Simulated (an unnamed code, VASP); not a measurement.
# Zn: VASP beside the unnamed code

```xyz
2
Lattice="2.6700 0.0000 0.0000 -1.3350 2.3123 0.0000 0.0000 0.0000 4.9660" Properties=species:S:1:pos:R:3 pbc="T T T"
Zn    0.0000    1.5415    1.2415
Zn    1.3350    0.7708    3.7245
```

Change from the starting cell: shortest bond scaled by 1, PAW files.

Alike in both runs: task electric field gradients; functional PBE; k mesh 13 × 13 × 6; occupations fermi-dirac, width 0.05 eV; no spin polarisation.

|  | VASP | unnamed code |
| --- | --- | --- |
| version | VASP 6.6.1 | unnamed code |
| potentials or method | VASP PAW PBE potentials, release 64 (Zn) | PAW with the unnamed code's default frozen-core files, scalar-relativistic |
| plane-wave cutoff (eV) | 520 | 420 |
| valence electrons in the cell | 24 | 24 |

```csv
,VASP,unnamed code,unnamed code less VASP
pressure (GPa),-0.7,-1.0,-0.31
"traceless stress, the component that is largest in VASP (GPa)",0.45,0.59,+0.139
size of Vzz on the site where it differs most (V/Å²),38.4,38.4,-0.02
```

Time and hardware:

- unnamed code: 2.1 s of wall time on 1 thread of an Intel Xeon 6975P-C (Granite Rapids), started by `dft run input.yaml --threads 1 --pin off --max-ram 2048MiB --backend cpu --events-out ev --progress --plain --runs-dir out`.

Each time is that of a single run on a shared host, so it is rough. A run may also have computed things that aren't shown. The unnamed code was a development build. These times show the scale of the cost.
